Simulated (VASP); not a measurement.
Write the native input for VASP 6.6.1 that does the following.

| Property | Result |
| --- | --- |
| Task | single point |
| Functional | PBE |
| Potentials or basis | VASP PAW PBE potentials, release 64 (Ru_pv, Li_sv) |
| Cutoff | 520 eV |
| k mesh | 3 × 2 × 3 |
| Occupations | fermi-dirac, width 0.1 eV |
| Spin | no spin polarisation |
| Dipole correction | no |
| Further INCAR settings | ALGO = Normal; EDIFF = 1e-07; NBANDS = 98 |

The structure of LiRu12 (a cell with a defect) lies in POSCAR:

```
LiRu12
1.0
    5.4000000000      0.0000000000      0.0000000000
   -4.0500000000      7.0148060000      0.0000000000
    0.0000000000      0.0000000000      4.2768000000
Ru Li
12 1
Direct
   -0.0161034753      0.0047756132     -0.0150579873
    0.1557761303      0.2126644700      0.4688786008
   -0.0075878028      0.3359323123     -0.0337401796
    0.1939746704      0.5383612890      0.4485362888
   -0.0212252551      0.6619712648      0.0450102881
    0.1774518034      0.8988987008      0.5110129068
    0.4842293623     -0.0076694922      0.0184016087
    0.6277126928      0.2112959361      0.5034371493
    0.5261118459      0.3491614736      0.0207631874
    0.6729165547      0.5555677520      0.5282220352
    0.5256747514      0.6678873229      0.0268191171
    0.6777666733      0.9002814903      0.4807098765
    0.3217842492      0.7663789989      0.7555649083
```

One way to write it, as run:

INCAR

```
SYSTEM = LiRu12
ALGO = Normal
EDIFF = 1E-7
ENCUT = 520
GGA = PE
ISIF = 2
ISMEAR = -1
LASPH = .TRUE.
LCHARG = .FALSE.
LREAL = .FALSE.
LWAVE = .FALSE.
NBANDS = 98
NELM = 80
PREC = Accurate
SIGMA = 0.1
```

KPOINTS

```
k-points
0
G
  3 2 3
  0 0 0
```

Potentials or basis: VASP PAW PBE potentials, release 64 (Ru_pv, Li_sv).

Run with:

```bash
$ cat potpaw_PBE.64/Ru_pv/POTCAR potpaw_PBE.64/Li_sv/POTCAR > POTCAR
$ mpirun -np 1 vasp_std > vasp.out
```

Results of the run:

```json
{
  "Largest force": "4.317 eV/Å",
  "Band gap on the k mesh": "zero (an odd number of electrons rules out a gap without spin polarisation)"
}
```

Caveat: the k points lie up to 0.49 Å⁻¹ apart, too coarse for converged energies and pressures of a metal; the atoms stand as in a frame of molecular dynamics.

It took 5.3 min on 1 thread of Intel Xeon 8481C, with other jobs on the host, peak memory 0.32 GiB.
